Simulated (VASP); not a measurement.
Wanted: the native input for a VASP 6.6.1 run.

- Task: single point
- Functional: PBE
- Dispersion: D3(BJ)
- Potentials or basis: VASP PAW PBE potentials, release 64 (Mo_sv, S)
- Cutoff: 520 eV
- k mesh: 12 × 12 × 4
- Occupations: gaussian, width 0.05 eV
- Spin: no spin polarisation
- Dipole correction: no
- Further INCAR settings: ALGO = Fast; EDIFF = 1e-07; NBANDS = 35

The structure of MoS2 lies in POSCAR:

```
MoS2
1.0
    3.1808000000      0.0000000000      0.0000000000
   -1.5904000000      2.7546536043      0.0000000000
    0.0000000000      0.0000000000     11.2249000000
Mo S
2 4
Direct
    0.6666666667      0.3333333333      0.2501439769
    0.3333333333      0.6666666667      0.7498560231
    0.3333333333      0.6666666667      0.3795985159
    0.6666666667      0.3333333333      0.8793132861
    0.3333333333      0.6666666667      0.1206867139
    0.6666666667      0.3333333333      0.6204014841
```

These files were run (other wordings do the same):

INCAR

```
SYSTEM = MoS2
PREC     = Accurate       ! precision mode
ENCUT    = 520            ! plane-wave cutoff, eV
EDIFF    = 1E-7           ! SCF threshold, eV
ISMEAR   = 0              ! smearing method
SIGMA    = 0.05           ! smearing width, eV
LREAL    = .FALSE.        ! projectors in reciprocal space
LASPH    = .TRUE.         ! aspherical terms in the spheres
NELM     = 80             ! most SCF steps
ALGO     = Fast           ! electronic algorithm
ISIF     = 2              ! what is computed and relaxed
LWAVE    = .FALSE.        ! write WAVECAR
LCHARG   = .FALSE.        ! write CHGCAR
GGA      = PE             ! functional
IVDW     = 12             ! dispersion correction
NBANDS   = 35             ! bands
```

KPOINTS

```
regular mesh
0
G
  12 12 4
  0 0 0
```

Potentials or basis: VASP PAW PBE potentials, release 64 (Mo_sv, S).

The run is started by

```sh
$ cat potpaw_PBE.64/Mo_sv/POTCAR potpaw_PBE.64/S/POTCAR > POTCAR
$ mpirun -np 1 vasp_std > vasp.out
```

Results of the run:

- Pressure: 10.8 GPa
- Largest force: 1.982 eV/Å
- Band gap on the k mesh: zero (bands 26 and 27 overlap by 0.05 eV)
- Dispersion energy per atom: -0.463 eV

Caveat: the stress differs along the axes, from 5 to 23 GPa; forces of over 1 eV/Å act on the atoms, so gaps and moduli don't describe the material at rest.

Wall time 4.7 min on 1 thread of Oxide Virtual Turin-like Processor (shared host), peak memory 0.3 GiB.
